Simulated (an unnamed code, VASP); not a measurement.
# One calculation of Ta3N, two programs

File INCAR:

```
  PREC = Accurate
  ENCUT = 600
  EDIFF = 1E-7
  ISMEAR = 0
  SIGMA = 0.1
  LREAL = False
  LASPH = True
  NELM = 80
  ALGO = Normal
  ISIF = 3
  LWAVE = False
  LCHARG = False
  GGA = PE
  IBRION = 2
  NSW = 90
  EDIFFG = -0.04
```

KPOINTS

```
regular mesh
0
Gamma
  6 6 4
```

Contents of POSCAR:

```
Ta3N
1.0
    2.1598193400     -2.2815189100      0.0000000000
    2.1598193400      2.2815189100      0.0000000000
    0.0000000000      0.0000000000      6.2955762400
Ta N
3 1
Direct
    0.5000000000      0.5000000000      0.8043026800
    0.5000000000      0.5000000000      0.1956973200
    0.5000000000      0.5000000000      0.5000000000
    0.0000000000      0.0000000000      0.5000000000
```

Input for the unnamed code:

```yaml
crystal:
  lattice:
    - [2.15981934, -2.28151891, 0.0]
    - [2.15981934, 2.28151891, 0.0]
    - [0.0, 0.0, 6.29557624]
  atoms:
    - { symbol: Ta, position: [0.5, 0.5, 0.80430268] }
    - { symbol: Ta, position: [0.5, 0.5, 0.19569732] }
    - { symbol: Ta, position: [0.5, 0.5, 0.5] }
    - { symbol: "N", position: [0.0, 0.0, 0.5] }
basis:
  ecutwfc: 420
kpoints:
  mp_grid: { grid: [6, 6, 4] }
hamiltonian:
  xc: pbe
scf:
  occupations: { method: gaussian, width: 0.1 }
  lower_state_search: "off"
output:
  forces: true
  stress: true
  eigenvalues: true
relax:
  adjacent_minimum: "off"
  f_tol: 0.04
  max_steps: 70
  cell: { stress_tol: 0.4 }
```

Alike in both runs: task relaxation of cell and atoms; functional PBE; k mesh 6 × 6 × 4; occupations gaussian, width 0.1 eV; no spin polarisation.

|  | VASP | unnamed code |
| --- | --- | --- |
| version | VASP 6.6.1 | unnamed code |
| potentials or method | VASP PAW PBE potentials, release 64 (Ta_pv, N), cutoff 600 eV | scalar-relativistic, plane waves, PAW |
| valence electrons in the cell | 38 | 44 |

|  | VASP | unnamed code | unnamed code less VASP |
| --- | --- | --- | --- |
| gap on the k mesh at the Fermi level, each at its own relaxed structure (eV) | none | none | - |
| relaxed volume (Å³/atom) | 17.89 | 18.01 | +0.121 |
| relaxed cell length with the largest relative difference (Å) | 8.515 | 8.586 | +0.0704 |

A gap of «none» marks a metal or a gap that the smearing closes. VASP's potentials hold 38 valence electrons a cell and the unnamed code's 44, so a difference there can come from the potentials and not from the codes.

Neither program's run includes spin-orbit coupling. Noted on VASP's run: the volume moved by over 15 %.

How long it took:

- unnamed code: 31 s of wall time on 1 thread of an Intel Xeon Platinum 8488C (Sapphire Rapids), started by `dft run input.yaml --threads 1 --pin off --max-ram 2560MiB --backend cpu --events-out ev --progress --plain --runs-dir out`.

Each run was timed once on a host shared with other jobs, which can slow it. The unnamed code's time covers its whole relaxation, of 12 steps. The unnamed code was a development build. These times show the scale of the cost.
